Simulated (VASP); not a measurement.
# LuAl3N4 (P-6m2) in VASP: further runs, part 2 of 2

VASP 6.6.1. The steps go on from the part before.

## 3. Relaxation of cell and atoms, PBE

This run uses another cell than the first one, of 13.59 Å³/atom.

INCAR

```
SYSTEM = LuAl3N4
PREC     = Accurate       ! precision mode
ENCUT    = 800            ! plane-wave cutoff, eV
EDIFF    = 1E-7           ! SCF threshold, eV
ISMEAR   = 0              ! smearing method
SIGMA    = 0.15           ! smearing width, eV
LREAL    = .FALSE.        ! projectors in reciprocal space
LASPH    = .TRUE.         ! aspherical terms in the spheres
NELM     = 300            ! most SCF steps
ALGO     = All            ! electronic algorithm
ISIF     = 3              ! what is computed and relaxed
LWAVE    = .FALSE.        ! write WAVECAR
LCHARG   = .FALSE.        ! write CHGCAR
GGA      = PE             ! functional
IBRION   = 2              ! ionic algorithm
NSW      = 36             ! ionic steps
EDIFFG   = -0.08          ! ionic threshold
GGA_COMPAT= .FALSE.      
NELMIN   = 4            
ISEARCH  = 1            
KPAR     = 4
```

KPOINTS

```
Automatic mesh
0
G
  3 3 3
  0 0 0
```

POSCAR

```
LuAl3N4
1.0
    5.2867602600      0.0000000000      0.0000000000
   -2.6433801300      4.5784686900      0.0000000000
    0.0000000000      0.0000000000      4.4901841800
Lu Al N
1 3 4
Direct
    0.0000000000      0.0000000000      0.5000000000
    0.4867537900      0.5132462100      0.5000000000
    0.4867537900      0.9735075800      0.5000000000
    0.0264924200      0.5132462100      0.5000000000
    0.6666666700      0.3333333300      0.5000000000
    0.1759539400      0.8240460600      0.5000000000
    0.1759539400      0.3519078700      0.5000000000
    0.6480921300      0.8240460600      0.5000000000
```

Potentials or basis: VASP PAW PBE potentials, release 64 (Lu, Al, N).

Command:

```console
$ cat potpaw_PBE.64/Lu/POTCAR potpaw_PBE.64/Al/POTCAR potpaw_PBE.64/N/POTCAR > POTCAR
$ mpirun -np 4 vasp_std > vasp.out
```

OUTCAR:

```text
SYSTEM = LuAl3N4
   PREC = Accurate
   ENCUT = 800
   EDIFF = 1E-7
   ISMEAR = 0
   LREAL = .FALSE.
   LASPH = .TRUE.
   NELM = 300
   ISIF = 3
   GGA = PE
   IBRION = 2
   NSW = 36
   EDIFFG = -0.08
   NELMIN = 4

 ion  position               nearest neighbor table
   1  0.000  0.000  0.500-   8 1.61   7 1.61   6 1.61   3 2.65   3 2.65   2 2.65   4 2.65   4 2.65
                             2 2.65
   2  0.487  0.513  0.500-   7 1.42   8 1.42   5 1.65   4 2.43   3 2.43   1 2.65   1 2.65   4 2.85
                             3 2.85
   3  0.487  0.974  0.500-   6 1.42   8 1.42   5 1.65   4 2.43   2 2.43   1 2.65   1 2.65   4 2.85
                             2 2.85
   4  0.026  0.513  0.500-   6 1.42   7 1.42   5 1.65   2 2.43   3 2.43   1 2.65   1 2.65   2 2.85
                             3 2.85
   5  0.667  0.333  0.500-   4 1.65   3 1.65   2 1.65
   6  0.176  0.824  0.500-   3 1.42   4 1.42   1 1.61
   7  0.176  0.352  0.500-   2 1.42   4 1.42   1 1.61
   8  0.648  0.824  0.500-   2 1.42   3 1.42   1 1.61

  LATTYP: Found a hexagonal cell.
 ALAT       =     5.2867602600
 C/A-ratio  =     0.8493262337

  Lattice vectors:

 A1 = (   5.2867602600,   0.0000000000,   0.0000000000)
 A2 = (  -2.6433801300,   4.5784686900,   0.0000000000)
 A3 = (   0.0000000000,   0.0000000000,   4.4901841800)

Analysis of symmetry for initial positions (statically):
=====================================================================
 Subroutine PRICEL returns:
 Original cell was already a primitive cell.
[... 147 lines left out ...]
 non-spin polarized calculation
 Gauss-broadening in eV      SIGMA  =   0.15
  energy-cutoff  :      800.00
  volume of cell :      108.69
 maximum number of plane-waves:      5622
 NGX is ok and might be reduce to    50

--------------------------------------- Ionic step        1  -------------------------------------------

 number of electron      54.0000002 magnetization

 Free energy of the ion-electron system (eV)
  ---------------------------------------------------
  ext. energy  EPLUGINS =         0.00000000
  ---------------------------------------------------
  free energy    TOTEN  =       -20.35638937 eV

  energy without entropy =      -20.29582866  energy(sigma->0) =      -20.32610902

 E-fermi :   4.5089     XC(G=0):  -9.3009

 val. band max:        4.4755658651   @ k =   0.3333   0.0000   0.3333
 cond. band min:       4.8075334540   @ k =   0.3333   0.3333   0.0000
 fundamental gap:      0.3319675889
 Fermi energy:         4.5089161124
[... 547 lines left out ...]
     31       2.2109      0.00000
     32       2.5626      0.00000

[... ionic steps 4 to 17 ...]

--------------------------------------- Ionic step       18  -------------------------------------------

 number of electron      54.0000002 magnetization

------------------------ aborting loop because EDIFF is reached ----------------------------------------
[... 79 lines left out ...]
--------------------------------------- Ionic step       20  -------------------------------------------

 number of electron      53.9999999 magnetization

 Free energy of the ion-electron system (eV)
  ---------------------------------------------------
  ext. energy  EPLUGINS =         0.00000000
  ---------------------------------------------------
  free energy    TOTEN  =       -54.82948215 eV

  energy without entropy =      -54.82947180  energy(sigma->0) =      -54.82947698

 E-fermi :   1.2146     XC(G=0):  -7.8788

 val. band max:        0.7917411205   @ k =   0.3333   0.3333   0.3333
 cond. band min:       1.5960943516   @ k =   0.0000   0.0000   0.0000
 fundamental gap:      0.8043532312
 Fermi energy:         1.2146296669
[... 243 lines left out ...]
  FREE ENERGIE OF THE ION-ELECTRON SYSTEM (eV)
  ---------------------------------------------------
  free  energy   TOTEN  =       -54.8294821530 eV

  energy  without entropy=      -54.8294718136  energy(sigma->0) =      -54.82947698

 reached required accuracy - stopping structural energy minimisation
```

OSZICAR:

```text
N       E                     dE             d eps       ncg     rms           ort
DAV:   1     0.640014011615E+03    0.64001E+03   -0.31657E+04   192   0.577E+03
DAV:   2     0.525936835292E+02   -0.58742E+03   -0.56482E+03   192   0.930E+02
DAV:   3    -0.449214874653E+02   -0.97515E+02   -0.96471E+02   192   0.244E+02
[... 647 lines left out ...]
CGA:  32    -0.541421632522E+02   -0.45124E-06   -0.45006E-06   192   0.795E-06  -0.580E-07
CGA:  33    -0.541421635536E+02   -0.30141E-06   -0.30942E-06   192   0.555E-06  -0.105E-06
 trl  34    -0.541421637226E+02   -0.16900E-06   -0.17085E-06   192   0.482E-06  -0.116E-06
CGA:  35    -0.541421637241E+02   -0.17053E-06   -0.17085E-06   192   0.435E-06  -0.888E-07
CGA:  36    -0.541421638156E+02   -0.91501E-07   -0.91796E-07   192   0.206E-06   0.422E-08
  13 F= -.54142164E+02 E0= -.54141914E+02  d E =-.113362E+01
       N       E                     dE
```

CONTCAR:

```text
LuAl3N4
   1.00000000000000
     6.5572860358606251    0.0000000000000000    0.0000000000000000
    -3.2786430179303125    5.6787762888231379   -0.0000000000000000
     0.0000000000000000   -0.0000000000000000    4.5196594854532686
  Lu              Al              N
     1     3     4
Direct
     0.0000000000000000    0.0000000000000000    0.5000000000000000
     0.4990908906906255    0.5009091093031928    0.5000000000000000
     0.4990908906968071    0.9981817813936142    0.5000000000000000
     0.0018182186125676    0.5009091093031928    0.5000000000000000
     0.6666666699999979    0.3333333300000021    0.5000000000000000
     0.1817083587018263    0.8182916412958128    0.5000000000000000
     0.1817083587041872    0.3634167074083735    0.5000000000000000
     0.6365832925939873    0.8182916412958128    0.5000000000000000

  0.00000000E+00  0.00000000E+00  0.00000000E+00
  0.00000000E+00  0.00000000E+00  0.00000000E+00
  0.00000000E+00  0.00000000E+00  0.00000000E+00
  0.00000000E+00  0.00000000E+00  0.00000000E+00
  0.00000000E+00  0.00000000E+00  0.00000000E+00
  0.00000000E+00  0.00000000E+00  0.00000000E+00
  0.00000000E+00  0.00000000E+00  0.00000000E+00
  0.00000000E+00  0.00000000E+00  0.00000000E+00
```

It took 16 min on 4 MPI ranks of Intel Xeon 6975P-C (Granite Rapids), shared host; peak memory 0.38 GiB.

Results:

```
Free energy                           : -54.8295 eV
Relaxed volume                        : 21.04 Å³/atom
Relaxed cell                          : a = 6.557 Å, b = 6.557 Å, c = 4.520 Å, α = 90.00°, β = 90.00°, γ = 120.00°
Space group after relaxing (to 0.1 Å) : P-6m2 (No. 187)
Pressure after relaxing               : 0.2 GPa
Largest force after relaxing          : 0.036 eV/Å
Band gap on the k mesh                : 0.80 eV (least direct gap 1.13 eV)
```

Forces on the atoms (eV/Å):
```
Lu   0.000  0.000  0.000
Al  -0.020  0.012  0.000
Al   0.000 -0.024  0.000
Al   0.020  0.012  0.000
N    0.000  0.000  0.000
N    0.031 -0.018  0.000
N    0.000  0.036  0.000
N   -0.031 -0.018  0.000
```

Final structure:
```cif
data_structure
_symmetry_space_group_name_H-M 'P 1'
_symmetry_Int_Tables_number 1
_cell_length_a 6.5573
_cell_length_b 6.5573
_cell_length_c 4.5197
_cell_angle_alpha 90.000
_cell_angle_beta 90.000
_cell_angle_gamma 120.000
_cell_volume 168.30
loop_
_atom_site_label
_atom_site_type_symbol
_atom_site_fract_x
_atom_site_fract_y
_atom_site_fract_z
_atom_site_occupancy
Lu1 Lu 0.00000 0.00000 0.50000 1
Al1 Al 0.49909 0.50091 0.50000 1
Al2 Al 0.49909 0.99818 0.50000 1
Al3 Al 0.00182 0.50091 0.50000 1
N1 N 0.66667 0.33333 0.50000 1
N2 N 0.18171 0.81829 0.50000 1
N3 N 0.18171 0.36342 0.50000 1
N4 N 0.63658 0.81829 0.50000 1
```

Caveat: the k points lie up to 0.46 Å⁻¹ apart in the final cell; the volume moved by over 15 % at a fixed basis, so the end points are rough; spin-orbit coupling is left out, which moves the levels of the heavy elements; the relaxation stopped at a loose force limit of 0.08 eV/Å, so its end isn't a converged minimum. A k mesh can miss the band edges.
